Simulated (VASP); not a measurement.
# C (an interface model) in VASP: single point with PBE+D3(BJ)

Aim: the single point of C (an interface model) with PBE+D3(BJ).

All numbers are computed with VASP 6.6.1; they aren't measurements. Logs are shortened: lines on timing, memory, paths and dates and some standing lists are left out, and cuts for length are marked.

**1. The cell of the first run**

The cell holds layers of an interface, 14 atoms: a = 2.465 Å, b = 2.465 Å, c = 19.655 Å, α = 90.00°, β = 90.00°, γ = 120.00°.

**2. Single point, PBE+D3(BJ)**

Contents of INCAR:

```
PREC = Accurate
ENCUT = 520
EDIFF = 1E-6
ISMEAR = 0
SIGMA = 0.1
LREAL = False
LASPH = True
NELM = 80
ALGO = Normal
ISIF = 2
LWAVE = False
LCHARG = False
GGA = PE
IVDW = 12
NBANDS = 41
```

Contents of KPOINTS:

```
regular mesh
0
Gamma
  15 15 2
```

Contents of POSCAR:

```
C
1.0
    2.4649634462      0.0000000000      0.0000000000
   -1.2324817231      2.1347209638      0.0000000000
    0.0000000000      0.0000000000     19.6551248706
C
14
Direct
    0.0000000000      0.0000000000      0.0254386658
    0.6666666667      0.3333333333      0.0254386580
    0.0000000000      0.0000000000      0.1969089235
    0.3333333333      0.6666666667      0.1969089157
    0.0000000000      0.0000000000      0.3683791812
    0.6666666667      0.3333333333      0.3683791735
    0.0000000000      0.0000000000      0.5398494390
    0.3333333333      0.6666666667      0.5398494312
    0.8333333333      1.1666666667      0.6100601351
    0.1667326579      1.8332673421      0.6100601351
    1.3333333333      1.6666666667      0.7826440485
    0.6667326579      2.3332673421      0.7826440485
    1.8333333333      2.1666666667      0.9552279619
    1.1667326579      2.8332673421      0.9552279619
```

Potentials or basis: VASP PAW PBE potentials, release 64 (C).

On the command line:

```sh
$ cat potpaw_PBE.64/C/POTCAR > POTCAR
$ mpirun -np 1 vasp_std > vasp.out
```

OUTCAR:

```text
PREC = Accurate
   ENCUT = 520
   EDIFF = 1E-6
   ISMEAR = 0
   LREAL = False
   LASPH = True
   NELM = 80
   ISIF = 2
   GGA = PE
   IVDW = 12
 IVDW          = 12

 ion  position               nearest neighbor table
   1  0.000  0.000  0.025-   2 1.42   2 1.42   2 1.42  13 1.55  14 1.55
   2  0.667  0.333  0.025-   1 1.42   1 1.42   1 1.42  13 1.55  14 1.85  14 1.85
   3  0.000  0.000  0.197-   4 1.42   4 1.42   4 1.42
   4  0.333  0.667  0.197-   3 1.42   3 1.42   3 1.42
   5  0.000  0.000  0.368-   6 1.42   6 1.42   6 1.42
   6  0.667  0.333  0.368-   5 1.42   5 1.42   5 1.42
   7  0.000  0.000  0.540-   8 1.42   8 1.42   8 1.42   9 1.55  10 1.55
   8  0.333  0.667  0.540-   7 1.42   7 1.42   7 1.42  10 1.55   9 1.85   9 1.85
   9  0.833  0.167  0.610-  10 1.42  10 1.42  10 1.42   7 1.55   8 1.85   8 1.85
  10  0.167  0.833  0.610-   9 1.42   9 1.42   9 1.42   8 1.55   7 1.55
  11  0.333  0.667  0.783-  12 1.42  12 1.42  12 1.42
  12  0.667  0.333  0.783-  11 1.42  11 1.42  11 1.42
  13  0.833  0.167  0.955-  14 1.42  14 1.42  14 1.42   2 1.55   1 1.55
  14  0.167  0.833  0.955-  13 1.42  13 1.42  13 1.42   1 1.55   2 1.85   2 1.85

  LATTYP: Found a hexagonal cell.
 ALAT       =     2.4649634462
 C/A-ratio  =     7.9737997336

  Lattice vectors:

 A1 = (   2.4649634462,   0.0000000000,   0.0000000000)
 A2 = (  -1.2324817231,   2.1347209638,   0.0000000000)
 A3 = (   0.0000000000,   0.0000000000,  19.6551248706)

Analysis of symmetry for initial positions (statically):
=====================================================================
 Subroutine PRICEL returns:
 Original cell was already a primitive cell.

 Routine SETGRP: Setting up the symmetry group for a
 hexagonal supercell.

 Subroutine GETGRP returns: Found  2 space group operations
 (whereof  2 operations were pure point group operations)
 out of a pool of 24 trial point group operations.

The static configuration has the point symmetry C_1h.

Analysis of symmetry for dynamics (positions and initial velocities):
=====================================================================
 Subroutine PRICEL returns:
 Original cell was already a primitive cell.

 Routine SETGRP: Setting up the symmetry group for a
 hexagonal supercell.

 Subroutine GETGRP returns: Found  2 space group operations
 (whereof  2 operations were pure point group operations)
 out of a pool of 24 trial point group operations.

[... 137 lines left out ...]
   EMIN   =  10.00;   EMAX   =-10.00  energy-range for DOS
   EFERMI =   0.00;   METHOD = LEGACY
   ISMEAR =     0;   SIGMA  =   0.10  broadening in eV -4-tet -1-fermi 0-gaus
   EFERMI_NEDOS =   21; number of points for ismear=-14 and -15
   IALGO  =     38    algorithm
   IMIX   =      4    mixing-type and parameters
     AMIX     =   0.40;   BMIX     =  1.00
     AMIX_MAG =   1.60;   BMIX_MAG =  1.00
  volume/ion in A,a.u.               =       7.39        49.85
  Fermi-wavevector in a.u.,A,eV,Ry     =   1.334325  2.521509 24.224137  1.780424
  Thomas-Fermi vector in A             =   2.463115
   LORBIT       =      0    0 simple, 1 ext, 2 COOP (PROOUT), +10 PAW based schemes
   GGA     = PE    functional components
   LHFCALC =     F    Hartree Fock is set to
   AEXX    =    0.0000 exact exchange contribution
   IVDW    =    12    specifies the selected vdW correction
   LEPSILON=     F    determine dielectric tensor
   LRPA    =     F    only Hartree local field effects (RPA)
 non-spin polarized calculation
 Gauss-broadening in eV      SIGMA  =   0.10
  energy-cutoff  :      520.00
  volume of cell :      103.43
 maximum number of plane-waves:      2834
   NGX =  9   NGY =  9   NGZ = 73

 number of electron      55.9999983 magnetization

 Free energy of the ion-electron system (eV)
  ---------------------------------------------------
  ext. energy  EPLUGINS =         0.00000000
  ---------------------------------------------------
  free energy    TOTEN  =      -109.95591303 eV

  energy without entropy =     -109.94527377  energy(sigma->0) =     -109.95059340

 E-fermi :   8.2971     XC(G=0): -11.0689

 val. band max:        8.2927173216   @ k =   0.4000   0.3333   0.0000
 cond. band min:       8.3032823942   @ k =   0.1333   0.0667   0.5000
 fundamental gap:      0.0105650726
 Fermi energy:         8.2970676609

 k-point     1 :       0.0000    0.0000    0.0000
  band No.  band energies     occupation
      1     -21.1248      2.00000
      2     -21.1243      2.00000
      3     -12.1873      2.00000
      4     -12.1461      2.00000
      5     -12.0138      2.00000
      6     -11.6373      2.00000
[... 1021 lines left out ...]
     39      14.9714      0.00000
     40      15.2188      0.00000

 [... further k-points ...]

 [bands above 40 left out]

------------------------ aborting loop because EDIFF is reached ----------------------------------------

 Edisp (eV)   -2.28737

 E8    (eV) :    -0.6524

  FORCE on cell =-STRESS in cart. coord.  units (eV):
  Direction    XX          YY          ZZ          XY          YZ          ZX
  --------------------------------------------------------------------------------------
  -------------------------------------------------------------------------------------
  Total      24.08817    37.02405    41.17168    11.20281    -2.76725     4.79302
  in kB     373.15296   573.54448   637.79596   173.54414   -42.86779    74.24926
  external pressure =      528.16 kB  Pullay stress =        0.00 kB

 VOLUME and BASIS-vectors are now :
 -----------------------------------------------------------------------------
  energy-cutoff  :      520.00
  volume of cell :      103.43
      direct lattice vectors                 reciprocal lattice vectors
     2.464963446  0.000000000  0.000000000     0.405685529  0.234222649  0.000000000
    -1.232481723  2.134720964  0.000000000     0.000000000  0.468445299  0.000000000
     0.000000000  0.000000000 19.655124871     0.000000000  0.000000000  0.050877316

 POSITION                                       TOTAL-FORCE (eV/Angst)
 -----------------------------------------------------------------------------------
      0.00000      0.00000      0.50000         2.609010     -1.506313      5.860016
      1.23248      0.71157      0.50000        -0.853135      0.492558      9.403303
      0.00000      0.00000      3.87027        -0.007707      0.004449     -0.010793
     -0.00000      1.42315      3.87027         0.003606     -0.002082     -0.031704
      0.00000      0.00000      7.24054         0.007710     -0.004451      0.010909
      1.23248      0.71157      7.24054        -0.003608      0.002083      0.031829
      0.00000      0.00000     10.61081        -2.608313      1.505910     -5.860213
     -0.00000      1.42315     10.61081         0.853715     -0.492892     -9.402539
      1.84872      0.35579     11.99081        -0.840985      0.485543      9.389823
     -0.61600      1.77879     11.99081         2.591659     -1.496295      5.870681
     -0.00000      1.42315     15.38297         0.031485     -0.018178      0.017984
      1.23273      0.71143     15.38297        -0.031479      0.018174     -0.018069
      1.84872      0.35579     18.77512        -2.592364      1.496702     -5.870538
     -0.61600      1.77879     18.77512         0.840406     -0.485209     -9.390688
 -----------------------------------------------------------------------------------
    total drift:                               -0.000005      0.000003     -0.000640

  FREE ENERGIE OF THE ION-ELECTRON SYSTEM (eV)
  ---------------------------------------------------
  free  energy   TOTEN  =      -112.2432800729 eV

  energy  without entropy=     -112.2326408205  energy(sigma->0) =     -112.23796045
```

OSZICAR:

```text
N       E                     dE             d eps       ncg     rms          rms(c)
DAV:   1     0.226459018721E+03    0.22646E+03   -0.29470E+04 10496   0.129E+03
DAV:   2    -0.101336806588E+03   -0.32780E+03   -0.31651E+03 13199   0.283E+02
DAV:   3    -0.117385131918E+03   -0.16048E+02   -0.15804E+02 13453   0.594E+01
[... 12 lines left out ...]
DAV:  16    -0.109955917294E+03    0.32209E-04   -0.15521E-04 12941   0.378E-02    0.145E-02
DAV:  17    -0.109955914045E+03    0.32488E-05   -0.38282E-05 12970   0.142E-02    0.692E-03
DAV:  18    -0.109955914463E+03   -0.41734E-06   -0.31213E-05 12288   0.128E-02    0.524E-03
DAV:  19    -0.109955913013E+03    0.14492E-05   -0.75550E-06  9426   0.586E-03    0.782E-04
DAV:  20    -0.109955913027E+03   -0.13326E-07   -0.29864E-07  7851   0.232E-03
   1 F= -.11224328E+03 E0= -.11223796E+03  d E =-.106393E-01
```

stdout:

```text
POSCAR found type information on POSCAR C
 POSCAR found :  1 types and      14 ions
 scaLAPACK will be used
 LDA part: xc-table for (Slater+PW92), standard interpolation
 POSCAR, INCAR and KPOINTS ok, starting setup
 FFT: planning ... GRIDC
 FFT: planning ... GRID_SOFT
 FFT: planning ... GRID
 WAVECAR not read
 entering main loop
```

It took 21 min on 1 thread of AMD EPYC 7R13, shared host; peak memory 0.42 GiB.

What came out:

```yaml
Free_energy: -112.2433 eV
Pressure: 52.8 GPa
Largest_force: 9.455 eV/Å
Band_gap_on_the_k_mesh: zero (band 28 reaches 8.94 eV, above the bottom of band 29 at 6.70 eV)
Dispersion_energy_per_atom: -0.163 eV
```

Forces in eV/Å, atoms in the order of the input:
```
C    2.609 -1.506  5.860
C   -0.853  0.493  9.403
C   -0.008  0.004 -0.011
C    0.004 -0.002 -0.032
C    0.008 -0.004  0.011
C   -0.004  0.002  0.032
C   -2.608  1.506 -5.860
C    0.854 -0.493 -9.403
C   -0.841  0.486  9.390
C    2.592 -1.496  5.871
C    0.031 -0.018  0.018
C   -0.031  0.018 -0.018
C   -2.592  1.497 -5.871
C    0.840 -0.485 -9.391
```

Stress tensor (GPa, compression positive):
```
37.32 17.35  7.42
17.35 57.35 -4.29
 7.42 -4.29 63.78
```

Levels at points of the mesh, in eV from the Fermi level:
```csv
k point,band 25,band 26,band 27,band 28,band 29,band 30,band 31,band 32
"(0.00, 0.00, 0.00)",-3.85,-3.85,-0.98,-0.67,1.83,2.10,2.17,2.21
"(0.00, 0.00, 0.50)",-3.85,-3.85,-0.93,-0.73,1.87,2.00,2.19,2.21
```
